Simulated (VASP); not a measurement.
Runs of VASP 6.6.1 on TlBr. The structure is that of space group Pm-3m (No. 221), or close to it. The cells are those of the table. 

```csv
task,level,cell,smearing,gap on the mesh (eV),pressure (GPa),relaxed volume (Å³/atom)
single point,PBEsol,"a = 3.427 Å, 2 atoms",fermi-dirac 0.05 eV,0.39,30.0,-
relaxation of cell and atoms,PBEsol,"relaxed to 5 GPa from a = 3.980 Å, 2 atoms",fermi-dirac 0.05 eV,(b),5.0,-
relaxation of cell and atoms,BLYP,"relaxed from a = 3.980 Å, 2 atoms",fermi-dirac 0.05 eV,(a),0.0,36.83
relaxation of cell and atoms,PBEsol,"relaxed from a = 3.980 Å, 2 atoms",fermi-dirac 0.05 eV,2.12,0.0,29.97
single point,PBE,"a = 3.980 Å, 2 atoms",gaussian 0.013 eV,2.30,1.2,-
single point,PBEsol,"a = 3.646 Å, 2 atoms",fermi-dirac 0.05 eV,1.37,10.0,-
single point,PBEsol,"a = 3.747 Å, 2 atoms",fermi-dirac 0.05 eV,1.76,4.9,-
```

Alike in all rows: potentials or basis VASP PAW PBE potentials, release 64 (Tl_d, Br); no spin polarisation; cutoff (eV) 500.

Q: Fill in the values left out.

A: (a) 2.53; (b) 1.75.

Caveats: spin-orbit coupling is left out, which moves the levels of the heavy elements; an odd mesh through Γ misses points on the zone boundary, where band edges can lie; the PAW data sets were made with another functional, which shifts forces and pressure a little (at least some runs); the cell stands under pressure (at least some runs); the volume moved by over 15 % at a fixed basis, so the end points are rough (at least some runs); the cell is relaxed towards a set pressure, so the run minimises the enthalpy, not the energy (at least some runs).

A k mesh can miss the band edges, and the runs leave out spin-orbit coupling on Br, Tl.

Wall time of the runs with 2 atoms in the input: PBEsol single point (3 runs), 6 to 6.4 s each; PBEsol cell relaxation (2 runs), 11 to 14 s each; PBE single point, 26 s; BLYP cell relaxation, 46 s. They ran on one MPI rank of various AMD EPYC and Intel Xeon processors. Launch command: `mpirun -np 1 vasp_std > vasp.out`. Each time covers all that its run computed. The hosts were shared with other jobs.
